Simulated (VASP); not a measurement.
# CdInS2 (P-3m1) in VASP: a series of runs, part 2 of 2

VASP 6.6.1.

### 5 Single point, PBE (24.45 Å³/atom)

This run uses another cell than the first one, of 24.45 Å³/atom.

Contents of INCAR:

```
PREC = Accurate
ENCUT = 520
EDIFF = 1E-6
ISMEAR = 0
SIGMA = 0.15
LREAL = False
LASPH = True
NELM = 80
ALGO = Normal
ISIF = 2
LWAVE = False
LCHARG = False
GGA = PE
NBANDS = 26
```

Contents of KPOINTS:

```
Automatic mesh
0
Gamma
  15 15 8
```

Contents of POSCAR:

```
CdInS2
1.0
    4.2542624827      0.0000000000      0.0000000000
   -2.1271312413      3.6842993844      0.0000000000
    0.0000000000      0.0000000000      6.2401522096
Cd In S
1 1 2
Direct
    0.0000000000      0.0000000000      0.0000000000
    0.0000000000      0.0000000000      0.5000000000
    0.6666666667      0.3333333333      0.7578554487
    0.3333333333      0.6666666667      0.2421445513
```

Potentials or basis: VASP PAW PBE potentials, release 64 (Cd, In_d, S).

Started as:

```
> cat potpaw_PBE.64/Cd/POTCAR potpaw_PBE.64/In_d/POTCAR potpaw_PBE.64/S/POTCAR > POTCAR
> mpirun -np 1 vasp_std > vasp.out
```

OUTCAR:

```text
PREC = Accurate
   ENCUT = 520
   EDIFF = 1E-6
   ISMEAR = 0
   LREAL = False
   LASPH = True
   NELM = 80
   ISIF = 2
   GGA = PE

 ion  position               nearest neighbor table
   1  0.000  0.000  0.000-   3 2.88   4 2.88   4 2.88   3 2.88   3 2.88   4 2.88   2 3.12   2 3.12

   2  0.000  0.000  0.500-   3 2.94   4 2.94   4 2.94   3 2.94   3 2.94   4 2.94   1 3.12   1 3.12

   3  0.667  0.333  0.758-   1 2.88   1 2.88   1 2.88   2 2.94   2 2.94   2 2.94
   4  0.333  0.667  0.242-   1 2.88   1 2.88   1 2.88   2 2.94   2 2.94   2 2.94

  LATTYP: Found a hexagonal cell.
 ALAT       =     4.2542624827
 C/A-ratio  =     1.4668000000

  Lattice vectors:

 A1 = (   4.2542624827,   0.0000000000,   0.0000000000)
 A2 = (  -2.1271312413,   3.6842993844,   0.0000000000)
 A3 = (   0.0000000000,   0.0000000000,   6.2401522096)

Analysis of symmetry for initial positions (statically):
=====================================================================
 Subroutine PRICEL returns:
 Original cell was already a primitive cell.

 Routine SETGRP: Setting up the symmetry group for a
 hexagonal supercell.

 Subroutine GETGRP returns: Found 12 space group operations
 (whereof 12 operations were pure point group operations)
 out of a pool of 24 trial point group operations.

The static configuration has the point symmetry D_3d.

Analysis of symmetry for dynamics (positions and initial velocities):
=====================================================================
 Subroutine PRICEL returns:
 Original cell was already a primitive cell.

 Routine SETGRP: Setting up the symmetry group for a
 hexagonal supercell.

 Subroutine GETGRP returns: Found 12 space group operations
 (whereof 12 operations were pure point group operations)
 out of a pool of 24 trial point group operations.

The dynamic configuration has the point symmetry D_3d.

 Subroutine INISYM returns: Found 12 space group operations
 (whereof 12 operations are pure point group operations),
[... 118 lines left out ...]
   IMIX   =      4    mixing-type and parameters
     AMIX     =   0.40;   BMIX     =  1.00
     AMIX_MAG =   1.60;   BMIX_MAG =  1.00
  volume/ion in A,a.u.               =      24.45       165.01
  Fermi-wavevector in a.u.,A,eV,Ry     =   1.183997  2.237430 19.073313  1.401849
  Thomas-Fermi vector in A             =   2.320220
   LORBIT       =      0    0 simple, 1 ext, 2 COOP (PROOUT), +10 PAW based schemes
   GGA     = PE    functional components
   LHFCALC =     F    Hartree Fock is set to
   AEXX    =    0.0000 exact exchange contribution
   IVDW    =     0    specifies the selected vdW correction
   LEPSILON=     F    determine dielectric tensor
   LRPA    =     F    only Hartree local field effects (RPA)
 non-spin polarized calculation
 Gauss-broadening in eV      SIGMA  =   0.15
  energy-cutoff  :      520.00
  volume of cell :       97.81
 maximum number of plane-waves:      2656
   NGX = 15   NGY = 15   NGZ = 23

 number of electron      36.9999986 magnetization

 Free energy of the ion-electron system (eV)
  ---------------------------------------------------
  ext. energy  EPLUGINS =         0.00000000
  ---------------------------------------------------
  free energy    TOTEN  =       -12.58983740 eV

  energy without entropy =      -12.56580621  energy(sigma->0) =      -12.57782181

 E-fermi :   4.1189     XC(G=0):  -9.5506

 val. band max:        4.1176120770   @ k =  -0.1333   0.4667   0.1250
 cond. band min:       4.1237320707   @ k =   0.0000   0.2000   0.1250
 fundamental gap:      0.0061199937
 Fermi energy:         4.1189007469

 k-point     1 :       0.0000    0.0000    0.0000
  band No.  band energies     occupation
      1     -10.4843      2.00000
      2     -10.4218      2.00000
      3     -10.4218      2.00000
      4     -10.3776      2.00000
      5     -10.3776      2.00000
      6      -9.1163      2.00000
[... 685 lines left out ...]
     25      10.3307      0.00000
     26      11.1224      0.00000

 [... further k-points ...]

------------------------ aborting loop because EDIFF is reached ----------------------------------------

  FORCE on cell =-STRESS in cart. coord.  units (eV):
  Direction    XX          YY          ZZ          XY          YZ          ZX
  --------------------------------------------------------------------------------------
  -------------------------------------------------------------------------------------
  Total       -4.0217535     -4.0217535      1.7548171     -0.0000000      0.0000000      0.0000000
  in kB      -65.8797066    -65.8797066     28.7453807     -0.0000000      0.0000000      0.0000000
  external PRESSURE =     -34.3380109 kB  Pullay stress =       0.0000000 kB

 VOLUME and BASIS-vectors are now :
 -----------------------------------------------------------------------------
  energy-cutoff  :      520.00
  volume of cell :       97.81
      direct lattice vectors                 reciprocal lattice vectors
     4.254262483  0.000000000  0.000000000     0.235058369  0.135711013  0.000000000
    -2.127131241  3.684299384  0.000000000     0.000000000  0.271422025  0.000000000
     0.000000000  0.000000000  6.240152210     0.000000000  0.000000000  0.160252501

 POSITION                                       TOTAL-FORCE (eV/Angst)
 -----------------------------------------------------------------------------------
      0.00000      0.00000      0.00000        -0.000000      0.000000      0.000000
      0.00000      0.00000      3.12008        -0.000000      0.000000      0.000000
      2.12713      1.22810      4.72913         0.000000      0.000000      0.173811
     -0.00000      2.45620      1.51102         0.000000     -0.000000     -0.173811
 -----------------------------------------------------------------------------------
    total drift:                                0.000000     -0.000000      0.000000

  FREE ENERGIE OF THE ION-ELECTRON SYSTEM (eV)
  ---------------------------------------------------
  free  energy   TOTEN  =       -12.5898373997 eV

  energy  without entropy=      -12.5658062126  energy(sigma->0) =      -12.57782181
```

OSZICAR:

```text
N       E                     dE             d eps       ncg     rms          rms(c)
DAV:   1     0.314122391800E+03    0.31412E+03   -0.17510E+04  9984   0.150E+03
DAV:   2     0.171981914996E+02   -0.29692E+03   -0.28558E+03 10318   0.382E+02
DAV:   3    -0.124420194328E+02   -0.29640E+02   -0.29043E+02 12570   0.121E+02
DAV:   4    -0.135254949461E+02   -0.10835E+01   -0.10753E+01 11468   0.226E+01
DAV:   5    -0.135598894600E+02   -0.34395E-01   -0.34379E-01 13842   0.433E+00    0.813E+00
DAV:   6    -0.125975122860E+02    0.96238E+00   -0.19458E+00 15602   0.184E+01    0.656E+00
DAV:   7    -0.125924091181E+02    0.51032E-02   -0.42403E-01 10882   0.354E+00    0.303E+00
DAV:   8    -0.125899961371E+02    0.24130E-02   -0.30804E-02 12702   0.165E+00    0.462E-01
DAV:   9    -0.125896441428E+02    0.35199E-03   -0.60834E-03 12564   0.770E-01    0.168E-01
DAV:  10    -0.125897106454E+02   -0.66503E-04   -0.58145E-04 10920   0.189E-01    0.119E-01
DAV:  11    -0.125898239282E+02   -0.11328E-03   -0.15155E-04 10954   0.768E-02    0.508E-02
DAV:  12    -0.125898370338E+02   -0.13106E-04   -0.30489E-05 11710   0.481E-02    0.173E-02
DAV:  13    -0.125898373997E+02   -0.36593E-06   -0.27123E-06 10744   0.112E-02
   1 F= -.12589837E+02 E0= -.12577822E+02  d E =-.240312E-01
```

stdout:

```text
POSCAR found type information on POSCAR CdInS
 POSCAR found :  3 types and       4 ions
 scaLAPACK will be used
 LDA part: xc-table for (Slater+PW92), standard interpolation
 POSCAR, INCAR and KPOINTS ok, starting setup
 FFT: planning ... GRIDC
 FFT: planning ... GRID_SOFT
 FFT: planning ... GRID
 WAVECAR not read
 entering main loop
```

Wall time 2.8 min (1 thread of Intel Xeon 6975P-C (Granite Rapids), shared host); peak memory 0.57 GiB.

Results:

* Free energy: -12.5898 eV
* Pressure: -3.4 GPa
* Largest force: 0.174 eV/Å
* Band gap on the k mesh: zero (an odd number of electrons rules out a gap without spin polarisation)

Forces in eV/Å, atoms in the order of the input:
```
Cd   0.000  0.000  0.000
In   0.000  0.000  0.000
S    0.000  0.000  0.174
S    0.000  0.000 -0.174
```

Stress tensor (GPa, compression positive):
```
-6.59  0.00  0.00
 0.00 -6.59  0.00
 0.00  0.00  2.87
```

Levels at points of the mesh, in eV from the Fermi level:
| k point | band 15 | band 16 | band 17 | band 18 | band 19 | band 20 | band 21 | band 22 | band 23 | band 24 |
| --- | --- | --- | --- | --- | --- | --- | --- | --- | --- | --- |
| (0.00, 0.00, 0.00) | -2.20 | -2.20 | -1.78 | -1.78 | -1.46 | 0.83 | 3.93 | 4.01 | 4.01 | 6.28 |
| (0.00, 0.00, 0.50) | -2.02 | -2.02 | -1.89 | -1.89 | -0.04 | 0.35 | 4.02 | 4.02 | 4.90 | 4.93 |

Caveat: the stress differs along the axes, from -7 to 3 GPa; spin-orbit coupling is left out, which moves the levels of the heavy elements; an odd number of electrons without spin polarisation forces a metal; a magnetic or distorted state may lie lower.

### 6 The runs side by side

| cell | gap on the mesh (eV) | pressure (GPa) | largest force (eV/Å) |
| --- | --- | --- | --- |
| a = 4.185, b = 4.185, c = 6.138 Å, angles 90.0, 90.0, 120.0°, 4 atoms | none | -1.1 | 0.16 |
| a = 3.924, b = 3.924, c = 7.336 Å, angles 90.0, 90.0, 120.0°, 4 atoms | none | -5.2 | 0.02 |
| a = 3.768, b = 3.768, c = 7.954 Å, angles 90.0, 90.0, 120.0°, 4 atoms | none | -5.5 | 0.01 |
| a = 4.254, b = 4.254, c = 6.240 Å, angles 90.0, 90.0, 120.0°, 4 atoms | none | -3.4 | 0.17 |

Alike in all rows: task single point; level PBE; potentials or basis VASP PAW PBE potentials, release 64 (Cd, In_d, S); no spin polarisation; k mesh 15 × 15 × 8; cutoff (eV) 520; smearing gaussian 0.15 eV.

Caveats: spin-orbit coupling is left out, which moves the levels of the heavy elements; an odd number of electrons without spin polarisation forces a metal; a magnetic or distorted state may lie lower; the stress differs along the axes, from -5 to 6 GPa (at least some runs); the stress differs along the axes, from -9 to -3 GPa (at least some runs); the stress differs along the axes, from -16 to -0 GPa (at least some runs); the stress differs along the axes, from -7 to 3 GPa (at least some runs).

Total energies depend on the potentials used, so only differences within one code and one set of settings carry meaning.

The gap in the log of VASP goes by the Fermi energy; the results here count the filled bands.